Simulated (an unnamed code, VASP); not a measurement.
BAs in VASP and in the unnamed code

```
B As
1.0
     0.00000    2.39187    2.41579
     2.39187    0.00000    2.41579
     2.39187    2.39187    0.00000
B As
1 1
Direct
  0.00000 0.00000 0.00000
  0.25000 0.25000 0.25000
```

Change from the starting cell: uniaxial_z strain +1.0%.

Alike in both runs: task single point; functional HSE06; k mesh 6 × 6 × 6; no spin polarisation.

```csv
,VASP,unnamed code
version,VASP 6.6.1,unnamed code
potentials or method,"VASP PAW PBE potentials, release 64 (B, As)","plane waves, PAW"
plane-wave cutoff (eV),520,420
occupations,"gaussian, width 0.01 eV",fixed
valence electrons in the cell,8,18
```

VASP gave:

| Item | Value |
| --- | --- |
| gap on the k mesh at the Fermi level (eV) | 1.88 |
| pressure (GPa) | -2.6 |
| traceless stress, the component that is largest in VASP (GPa) | -1.49 |

Which values does the unnamed code return?

gap on the k mesh at the Fermi level (eV): 1.87; pressure (GPa): -2.4; traceless stress, the component that is largest in VASP (GPa): -1.48.

VASP's potentials hold 8 valence electrons a cell and the unnamed code's 18, so a difference there can come from the potentials and not from the codes. The unnamed code's warnings: stress exchange threshold loose, stress scf threshold loose.

Time and hardware:

- unnamed code: 17 s of wall time on 1 NVIDIA H100 GPU, with 2 threads of an AMD EPYC 7R13 (Zen 3).

Each time is that of a single run on a host shared with other jobs, which can slow it. A run may also have computed things that aren't shown. The unnamed code was a development build.
